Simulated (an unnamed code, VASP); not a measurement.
# One calculation of C, two programs

File INCAR:

```
ALGO = Normal ; EDIFF = 1E-6
ENCUT = 520 ; GGA = PE
ISIF = 2 ; ISMEAR = 0
LASPH = True ; LCHARG = False
LREAL = False ; LWAVE = False
NBANDS = 16 ; NELM = 100
PREC = Accurate ; SIGMA = 0.1
```

The input KPOINTS:

```
k-points
0
Gamma
  10 10 4
```

File POSCAR:

```
C
1.0
    1.2159619696     -2.1479622876      0.0091232276
    1.2232502972      2.1521701653     -0.0413730204
   -0.0941886657     -0.0851463517      7.1476530721
C
4
Direct
    0.1034933285      0.9456230676      0.7488005552
    0.5908149738      0.4138432831      0.2394105085
    0.9242568809      0.0859987362      0.2421136921
    0.4285181549      0.5893271320      0.7486182121
```

Input for the unnamed code:

```yaml
crystal:
  lattice:
    - [1.2159619696, -2.1479622876, 0.0091232276]
    - [1.2232502972, 2.1521701653, -0.0413730204]
    - [-0.0941886657, -0.0851463517, 7.1476530721]
  atoms:
    - { symbol: C, position: [0.1034933285, 0.9456230676, 0.7488005552] }
    - { symbol: C, position: [0.5908149738, 0.4138432831, 0.2394105085] }
    - { symbol: C, position: [0.9242568809, 0.0859987362, 0.2421136921] }
    - { symbol: C, position: [0.4285181549, 0.589327132, 0.7486182121] }
basis:
  ecutwfc: 420
kpoints:
  mp_grid: { grid: [10, 10, 4] }
hamiltonian:
  xc: pbe
scf:
  occupations: { method: gaussian, width: 0.1 }
output:
  forces: true
  stress: true
  eigenvalues: true
```

Change from the starting cell: kmesh displaced: [10, 10, 4] Gamma-centred.

Alike in both runs: task single point; functional PBE; k mesh 10 × 10 × 4; occupations gaussian, width 0.1 eV; no spin polarisation.

|  | VASP | unnamed code |
| --- | --- | --- |
| version | VASP 6.6.1 | unnamed code |
| potentials or method | VASP PAW PBE potentials, release 64 (C) | scalar-relativistic, plane waves, PAW |
| plane-wave cutoff (eV) | 520 | 420 |
| valence electrons in the cell | 16 | 16 |

|  | VASP | unnamed code | unnamed code less VASP |
| --- | --- | --- | --- |
| gap on the k mesh at the Fermi level (eV) | 1.03 | 1.03 | +0.001 |
| least direct gap on the mesh (eV) | 1.03 | 1.03 | +0.001 |
| pressure (GPa) | 3.3 | 2.9 | -0.40 |
| traceless stress, the component that is largest in VASP (GPa) | 9.62 | 9.33 | -0.292 |
| rms of the force components (eV/Å) | 1.241 | 1.239 | -0.0014 |

Atom by atom the forces differ by 0.002 eV/Å (rms over components).

How long it took:

- unnamed code: 9 s of wall time on 1 thread of an Arm Neoverse V1, started by `dft run input.yaml --threads 1 --pin off --max-ram 2560MiB --backend cpu --events-out ev --progress --plain --runs-dir out`.

Each run was timed once on a shared host, so it is rough. A run may also have computed things that aren't shown. The unnamed code was a development build.
